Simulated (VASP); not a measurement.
# ZnSn6O16 (a cell with a defect) in VASP: notebook, part 2 of 2

VASP 6.6.1. Earlier steps stand in the parts before.

## (3) Single point, PBE

INCAR

```
SYSTEM = ZnSn6O16
PREC = Accurate
ENCUT = 520
EDIFF = 1E-6
ISMEAR = -1
SIGMA = 0.01
LREAL = .False.
LASPH = .True.
NELM = 120
ALGO = Normal
ISIF = 2
LWAVE = .False.
LCHARG = .False.
GGA = PE
NBANDS = 113
NELECT = 196.0
GGA_COMPAT = .False.
```

KPOINTS

```
Automatic mesh
0
Gamma
  1 1 1
  0.25 0.25 0.25
```

POSCAR

```
ZnSn6O16
1.0
    4.8274600300      4.8274600300      0.0000000000
   -4.8274600300      4.8274600300      0.0000000000
    0.0000000000      0.0000000000      6.4759066800
Sn Zn O
6 1 16
Direct
   -0.0025770766      0.4997211579      0.2454956224
    0.5009905224     -0.0002476124      0.2527634486
   -0.0003141100     -0.0002147519     -0.0023024640
    0.0019322057      0.4996897287      0.7499042242
    0.4983683243     -0.0001919047      0.7424766041
   -0.0003146709     -0.0003011062      0.4977154053
    0.4996818742      0.4997746692     -0.5022927166
    0.0035686704      0.8099804360      0.2463436435
    0.5119120875      0.2915783158      0.2753303451
   -0.0067649501      0.1893934723      0.2457744550
    0.4974239532      0.7080609310      0.2747027398
    0.3032730288      0.0041552094     -0.0014769917
    0.8116441301      0.5069392853     -0.0032828767
    0.1877023790      0.4923196126     -0.0013097958
    0.6960909435     -0.0045769148     -0.0032863949
    0.0061301351      0.8100475184      0.7497082711
    0.5019080388      0.2915369759      0.7206636763
   -0.0041858068      0.1894739891      0.7489927570
    0.4875178425      0.7079644858      0.7200132822
    0.2928545524      0.0080144005      0.4952801321
    0.8122570179      0.5048941869      0.4997008256
    0.1871144064      0.4946201372      0.4956986710
    0.7065099822     -0.0084082696      0.4999914821
```

Potentials or basis: VASP PAW PBE potentials, release 64 (Sn_d, Zn, O).

Run with:

```
$ cat potpaw_PBE.64/Sn_d/POTCAR potpaw_PBE.64/Zn/POTCAR potpaw_PBE.64/O/POTCAR > POTCAR
$ mpirun -np 1 vasp_std > vasp.out
```

OUTCAR:

```text
SYSTEM = ZnSn6O16
   PREC = Accurate
   ENCUT = 520
   EDIFF = 1E-6
   ISMEAR = -1
   LREAL = .False.
   LASPH = .True.
   NELM = 120
   ISIF = 2
   GGA = PE
   NELECT = 196.0

 ion  position               nearest neighbor table
   1  0.997  0.500  0.245-  13 2.05  14 2.06  22 2.07  21 2.08   8 2.12  10 2.12   4 3.21   4 3.27

   2  0.501  1.000  0.253-  11 2.00   9 2.00  20 2.12  15 2.13  12 2.13  23 2.13   5 3.17   5 3.30
                             6 3.76
   3  1.000  1.000  0.998-  10 2.06  16 2.06  18 2.07   8 2.07  12 2.07  15 2.07   6 3.24   6 3.24

   4  0.002  0.500  0.750-  14 2.05  13 2.06  21 2.07  22 2.08  18 2.12  16 2.12   1 3.21   1 3.27

   5  0.498  1.000  0.742-  17 2.00  19 2.00  23 2.12  12 2.13  15 2.13  20 2.13   2 3.17   2 3.30
                             6 3.76
   6  1.000  1.000  0.498-  23 2.00  20 2.00  18 2.08   8 2.08  10 2.08  16 2.08   3 3.24   3 3.24
                             5 3.76   2 3.76
   7  0.500  0.500  0.498-  19 2.02   9 2.03  17 2.03  11 2.03  22 2.13  21 2.13
   8  0.004  0.810  0.246-   3 2.07   6 2.08   1 2.12
   9  0.512  0.292  0.275-   2 2.00   7 2.03
  10  0.993  0.189  0.246-   3 2.06   6 2.08   1 2.12
  11  0.497  0.708  0.275-   2 2.00   7 2.03
  12  0.303  0.004  0.999-   3 2.07   5 2.13   2 2.13
  13  0.812  0.507  0.997-   1 2.05   4 2.06
  14  0.188  0.492  0.999-   4 2.05   1 2.06
  15  0.696  0.995  0.997-   3 2.07   2 2.13   5 2.13
  16  0.006  0.810  0.750-   3 2.06   6 2.08   4 2.12
  17  0.502  0.292  0.721-   5 2.00   7 2.03
  18  0.996  0.189  0.749-   3 2.07   6 2.08   4 2.12
  19  0.488  0.708  0.720-   5 2.00   7 2.02
  20  0.293  0.008  0.495-   6 2.00   2 2.12   5 2.13
  21  0.812  0.505  0.500-   4 2.07   1 2.08   7 2.13
  22  0.187  0.495  0.496-   1 2.07   4 2.08   7 2.13
  23  0.707  0.992  0.500-   6 2.00   5 2.12   2 2.13

  LATTYP: Found a simple tetragonal cell.
 ALAT       =     6.8270594462
 C/A-ratio  =     0.9485645659

  Lattice vectors:

 A1 = (   4.8274600300,   4.8274600300,   0.0000000000)
 A2 = (  -4.8274600300,   4.8274600300,   0.0000000000)
 A3 = (   0.0000000000,   0.0000000000,   6.4759066800)

Analysis of symmetry for initial positions (statically):
[... 174 lines left out ...]
   IVDW    =     0    specifies the selected vdW correction
   LEPSILON=     F    determine dielectric tensor
   LRPA    =     F    only Hartree local field effects (RPA)
 non-spin polarized calculation
  energy-cutoff  :      520.00
  volume of cell :      301.83
 maximum number of plane-waves:      8114
 NGX is ok and might be reduce to    50
   NGX = 25   NGY = 25   NGZ = 25

 number of electron     196.0000033 magnetization

 Free energy of the ion-electron system (eV)
  ---------------------------------------------------
  ext. energy  EPLUGINS =         0.00000000
  ---------------------------------------------------
  free energy    TOTEN  =      -111.14151474 eV

  energy without entropy =     -111.12686654  energy(sigma->0) =     -111.13419064

 E-fermi :   4.1594     XC(G=0): -10.6240

 val. band max:        4.1439197809   @ k =   0.2500  -0.2500   0.2500
 cond. band min:       4.1758641420   @ k =  -0.2500   0.2500   0.2500
 fundamental gap:      0.0319443612
 Fermi energy:         4.1594314480

 k-point     1 :       0.2500    0.2500    0.2500
  band No.  band energies     occupation
      1     -18.0207      2.00000
      2     -17.9666      2.00000
      3     -17.7768      2.00000
      4     -17.5054      2.00000
      5     -17.4157      2.00000
      6     -17.2878      2.00000
[... 441 lines left out ...]
    109      11.7651      0.00000
    110      11.8941      0.00000
 [bands above 110 left out]

------------------------ aborting loop because EDIFF is reached ----------------------------------------

  FORCE on cell =-STRESS in cart. coord.  units (eV):
  Direction    XX          YY          ZZ          XY          YZ          ZX
  --------------------------------------------------------------------------------------
  -------------------------------------------------------------------------------------
  Total       47.2620672     48.1443439     42.0978725      1.5908353      0.2137847      0.1058960
  in kB      250.8738210    255.5570723    223.4615363      8.4443816      1.1347998      0.5621111
  external PRESSURE =     243.2974765 kB  Pullay stress =       0.0000000 kB

 VOLUME and BASIS-vectors are now :
 -----------------------------------------------------------------------------
  energy-cutoff  :      520.00
  volume of cell :      301.83
      direct lattice vectors                 reciprocal lattice vectors
     4.827460030  4.827460030  0.000000000     0.103574136  0.103574136  0.000000000
    -4.827460030  4.827460030  0.000000000    -0.103574136  0.103574136  0.000000000
     0.000000000  0.000000000  6.475906680     0.000000000  0.000000000  0.154418532

 POSITION                                       TOTAL-FORCE (eV/Angst)
 -----------------------------------------------------------------------------------
      2.40264      7.22740      1.58981         0.010472      0.003759     -0.018572
     -2.40775      7.24478      1.63687        -0.009439      0.025200     -0.009426
     -0.00048      9.65237      6.46100         0.000882     -0.001325      0.001729
     -2.40290      2.42156      4.85631        -0.012546     -0.000455      0.019324
     -2.42068      7.23239      4.80821         0.009667     -0.023644      0.009166
     -0.00007      9.65195      3.22316         0.001378     -0.001670     -0.001954
[... 15 lines left out ...]
     -1.48447      3.29105      3.21010         0.027906      0.023698      0.017392
     -1.37622      8.19752      3.23790        -0.031277      0.034730     -0.022741
 -----------------------------------------------------------------------------------
    total drift:                               -0.000651     -0.000007     -0.000781

  FREE ENERGIE OF THE ION-ELECTRON SYSTEM (eV)
  ---------------------------------------------------
  free  energy   TOTEN  =      -111.1415147431 eV

  energy  without entropy=     -111.1268665352  energy(sigma->0) =     -111.13419064
```

OSZICAR:

```text
N       E                     dE             d eps       ncg     rms          rms(c)
DAV:   1     0.362162405420E+04    0.36216E+04   -0.84583E+04   976   0.258E+03
DAV:   2     0.746187460320E+03   -0.28754E+04   -0.27568E+04   944   0.837E+02
DAV:   3    -0.567737361816E+02   -0.80296E+03   -0.78294E+03  1011   0.321E+02
[... 18 lines left out ...]
DAV:  22    -0.111141490171E+03    0.43795E-04   -0.15769E-04  1168   0.479E-02    0.622E-02
DAV:  23    -0.111141507077E+03   -0.16907E-04   -0.64498E-05  1016   0.200E-02    0.108E-02
DAV:  24    -0.111141516313E+03   -0.92362E-05   -0.17804E-05   840   0.140E-02    0.282E-02
DAV:  25    -0.111141514180E+03    0.21338E-05   -0.38735E-06   560   0.566E-03    0.107E-02
DAV:  26    -0.111141514743E+03   -0.56338E-06   -0.37919E-06   560   0.583E-03
   1 F= -.11114151E+03 E0= -.11113419E+03  d E =-.146482E-01
```

Run time: 5 min. Hardware: 1 thread of Intel Xeon Platinum 8559C (Emerald Rapids), shared host; peak memory 0.39 GiB.

What came out:

* Free energy: -111.1415 eV
* Largest force: 0.091 eV/Å

Forces on the atoms (eV/Å):
```
Sn   0.010  0.004 -0.019
Sn  -0.009  0.025 -0.009
Sn   0.001 -0.001  0.002
Sn  -0.013  0.000  0.019
Sn   0.010 -0.024  0.009
Sn   0.001 -0.002 -0.002
Zn   0.000  0.000 -0.002
O    0.020 -0.025 -0.019
O   -0.007 -0.026 -0.047
O   -0.015  0.030  0.031
O   -0.011 -0.043 -0.036
O    0.016 -0.004  0.023
O   -0.031 -0.076 -0.037
O    0.030  0.077  0.036
O   -0.015  0.003 -0.020
O    0.015 -0.030 -0.034
O    0.015  0.040  0.036
O   -0.020  0.024  0.019
O    0.005  0.027  0.049
O    0.033 -0.036  0.025
O   -0.029 -0.024 -0.018
O    0.028  0.024  0.017
O   -0.031  0.035 -0.023
```

Caveat: the cell carries a net charge on a neutralising background, which shifts energy and pressure; the cell is charged against a uniform background, so pressure and absolute levels hang on convention; spin-orbit coupling is left out, which moves the levels of the heavy elements.
